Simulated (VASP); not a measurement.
SnO2:

```xyz
3
Lattice="0.0000 2.5741 2.5741 2.5741 0.0000 2.5741 2.5741 2.5741 0.0000" Properties=species:S:1:pos:R:3 pbc="T T T"
Sn    0.0000    0.0000    0.0000
O     3.8612    3.8612    3.8612
O     1.2871    1.2871    1.2871
```

```yaml
Program: VASP 6.6.1
Task: relaxation of cell and atoms
Functional: revPBE
Dispersion: D4
Potentials_or_basis: VASP PAW PBE potentials, release 64 (Sn_d, O)
Cutoff: 600 eV
k_mesh: 9 × 9 × 9
Occupations: fermi-dirac, width 0.05 eV
Spin: no spin polarisation
```

At the start: pressure -4.2 GPa; volume 11.37 Å³/atom.

**Question.** Where does the relaxation end?

**Answer.** Over 3 steps the energy falls by 3.6 meV/atom and the volume is 11.11 Å³/atom (-2.3 %); space group Fm-3m (No. 225, to 0.05 Å).

Step by step:
```
step  energy change (eV)  largest force (eV/Å)  pressure (GPa)  volume (Å³)
   1              0.0000                0.0000           -4.21        34.11
   2             -0.0025                0.0000            4.07        32.66
   3             -0.0107                0.0000           -0.01        33.32
```

Final structure:
```
Sn O
1.0
     0.00000    2.55411    2.55411
     2.55411    0.00000    2.55411
     2.55411    2.55411    0.00000
Sn O
1 2
Direct
  0.00000 0.00000 0.00000
  0.75000 0.75000 0.75000
  0.25000 0.25000 0.25000
```

Caveat: the PAW data sets were made with another functional, which shifts forces and pressure a little; pairwise dispersion overbinds metals, which lowers pressure and volume.

Cost: the revPBE+D4 cell relaxation behind this (3 atoms in its input) took 59 s on one MPI rank of Intel Xeon Platinum 8375C (Ice Lake). The command was `mpirun -np 1 vasp_std > vasp.out`. The host was shared, so the time is rough.
